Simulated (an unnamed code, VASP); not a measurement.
**One calculation of Ge, two programs**

File POSCAR:

```
Ge
1.0
    0.0000000000      2.8146261500      2.8287700000
    2.8429138500      0.0000000000      2.8287700000
    2.8429138500      2.8146261500      0.0000000000
Ge
2
Direct
    0.5000000000      0.5000000000      0.5000000000
    0.7500000000      0.7500000000      0.7500000000
```

INCAR.step1

```
SYSTEM = Ge
  ALGO = Normal
  EDIFF = 1E-4
  ENCUT = 520
  GGA = PE
  ISMEAR = 0
  LASPH = .TRUE.
  LCHARG = .FALSE.
  LREAL = .FALSE.
  LWAVE = .TRUE.
  NBANDS = 21
  NELM = 80
  PREC = Accurate
  SIGMA = 0.05
```

The input INCAR.step2:

```
SYSTEM = Ge
  ALGO = Normal
  EDIFF = 1E-6
  ENCUT = 520
  ISIF = 2
  ISMEAR = 0
  ISTART = 1
  LASPH = .TRUE.
  LCHARG = .FALSE.
  LMIXTAU = .TRUE.
  LREAL = .FALSE.
  LWAVE = .FALSE.
  METAGGA = R2SCAN
  NBANDS = 21
  NELM = 80
  PREC = Accurate
  SIGMA = 0.05
```

Contents of KPOINTS:

```
k-points
0
G
  10 10 10
  0 0 0
```

Input for the unnamed code:

```yaml
crystal:
  lattice:
    - [0.0, 2.81462615, 2.82877]
    - [2.84291385, 0.0, 2.82877]
    - [2.84291385, 2.81462615, 0.0]
  atoms:
    - { symbol: Ge, position: [0.5, 0.5, 0.5] }
    - { symbol: Ge, position: [0.75, 0.75, 0.75] }
basis:
  ecutwfc: 500
kpoints:
  mp_grid: { grid: [10, 10, 10] }
hamiltonian:
  xc: r2scan
scf:
  occupations: { method: gaussian, width: 0.05 }
output:
  forces: true
  stress: true
  eigenvalues: true
```

Change from the starting cell: strain +0.0050 x Voigt [1, -1, 0, 0, 0, 0], atoms carried along.

Alike in both runs: task single point; functional r2SCAN; k mesh 10 × 10 × 10; occupations gaussian, width 0.05 eV; no spin polarisation.

```csv
,VASP,unnamed code
version,VASP 6.6.1,unnamed code
potentials or method,"VASP PAW PBE potentials, release 64 (Ge_d)","scalar-relativistic, plane waves, PAW"
plane-wave cutoff (eV),520,500
valence electrons in the cell,28,28
```

|  | VASP | unnamed code | unnamed code less VASP |
| --- | --- | --- | --- |
| gap on the k mesh at the Fermi level (eV) | 0.36 | 0.40 | +0.040 |
| least direct gap on the mesh (eV) | 0.36 | 0.40 | +0.040 |
| pressure (GPa) | 0.7 | 0.7 | -0.05 |
| traceless stress, the component that is largest in VASP (GPa) | -0.42 | -0.42 | +0.002 |

VASP's potentials were made for PBE, not for r2SCAN. The functional is the same, so the differences come from potentials, cutoffs and numerics.

Cost of the runs:

|  | unnamed code | VASP |
| --- | --- | --- |
| wall time | 6.4 s | not given |
| run on | 1 thread | 1 core |
| processor | Intel Xeon 6975P-C (Granite Rapids) | Intel Xeon 6975P-C (Granite Rapids) |
| launch command | `dft run input.yaml --threads 1 --pin off --max-ram 2560MiB --backend cpu --events-out ev --progress --plain --runs-dir out` | `mpirun -np 1 vasp_std > vasp.out` |

Each time is that of a single run on a host shared with other jobs, which can slow it. A time includes anything else that the run computed. The unnamed code was a development build.
